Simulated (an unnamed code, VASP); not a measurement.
**W3O: VASP beside the unnamed code**

Contents of INCAR:

```
SYSTEM = W3O
PREC     = Accurate       ! precision mode
ENCUT    = 520            ! plane-wave cutoff, eV
EDIFF    = 1E-6           ! SCF threshold, eV
ISMEAR   = 0              ! smearing method
SIGMA    = 0.15           ! smearing width, eV
LREAL    = .FALSE.        ! projectors in reciprocal space
LASPH    = .TRUE.         ! aspherical terms in the spheres
NELM     = 80             ! most SCF steps
ALGO     = Normal         ! electronic algorithm
ISIF     = 2              ! what is computed and relaxed
LWAVE    = .FALSE.        ! write WAVECAR
LCHARG   = .TRUE.         ! write CHGCAR
GGA      = PE             ! functional
LELF     = .TRUE.         ! ELF
LVHAR    = .TRUE.       
NBANDS   = 58             ! bands
```

File KPOINTS:

```
Automatic mesh
0
G
  8 8 8
  0 0 0
```

Contents of POSCAR:

```
W3O
1.0
    4.8845028662      0.0000000000      0.0000000000
    0.0000000000      4.8845028662      0.0000000000
    0.0000000000      0.0000000000      4.8845028662
W O
6 2
Direct
    0.5000000000      0.7295270875      0.0000000000
    0.0000000000      0.4795270875      0.7500000000
    0.2500000000     -0.0204729125      0.5000000000
    0.5000000000      0.2295270875      0.0000000000
    0.0000000000      0.4795270875      0.2500000000
    0.7500000000     -0.0204729125      0.5000000000
    0.5000000000      0.5000000000      0.5000000000
    0.0000000000      0.0000000000      0.0000000000
```

Input for the unnamed code:

```yaml
crystal:
  lattice:
    - [4.8845028662, 0.0, 0.0]
    - [0.0, 4.8845028662, 0.0]
    - [0.0, 0.0, 4.8845028662]
  atoms:
    - { symbol: W, position: [0.5, 0.7295270875, 0.0] }
    - { symbol: W, position: [0.0, 0.4795270875, 0.75] }
    - { symbol: W, position: [0.25, -0.0204729125, 0.5] }
    - { symbol: W, position: [0.5, 0.2295270875, 0.0] }
    - { symbol: W, position: [0.0, 0.4795270875, 0.25] }
    - { symbol: W, position: [0.75, -0.0204729125, 0.5] }
    - { symbol: O, position: [0.5, 0.5, 0.5] }
    - { symbol: O, position: [0.0, 0.0, 0.0] }
basis:
  ecutwfc: 420
kpoints:
  mp_grid: { grid: [8, 8, 8] }
hamiltonian:
  xc: pbe
scf:
  occupations: { method: gaussian, width: 0.15 }
output:
  forces: true
  stress: true
  eigenvalues: true
```

Change from the starting cell: all W atoms moved -0.100 Å, as atom 1 along Cartesian [0 1 0].

Alike in both runs: task single point; functional PBE; k mesh 8 × 8 × 8; occupations gaussian, width 0.15 eV; no spin polarisation.

|  | VASP | unnamed code |
| --- | --- | --- |
| version | VASP 6.6.1 | unnamed code |
| potentials or method | VASP PAW PBE potentials, release 64 (W_sv, O) | scalar-relativistic, plane waves, PAW |
| plane-wave cutoff (eV) | 520 | 420 |
| valence electrons in the cell | 96 | 96 |

```csv
,VASP,unnamed code,unnamed code less VASP
gap on the k mesh at the Fermi level (eV),none,none,-
pressure (GPa),0.8,0.1,-0.78
"traceless stress, the component that is largest in VASP (GPa)",-0.09,-0.09,-0.003
rms of the force components (eV/Å),0.138,0.142,+0.0037
```

Atom by atom the forces differ by 0.004 eV/Å (rms over components). A gap of «none» marks a metal or a gap that the smearing closes.

Neither program's run includes spin-orbit coupling.

Cost of the runs:

- unnamed code: 56 s of wall time on 2 threads of an AMD EPYC (Zen 3), started by `dft run input.yaml --threads 2 --pin off --max-ram 5120MiB --backend cpu --events-out ev --progress --plain --runs-dir out`.

Each time is that of a single run on a shared host, so it is rough. A time includes anything else that the run computed. The unnamed code was a development build. These times show the scale of the cost.
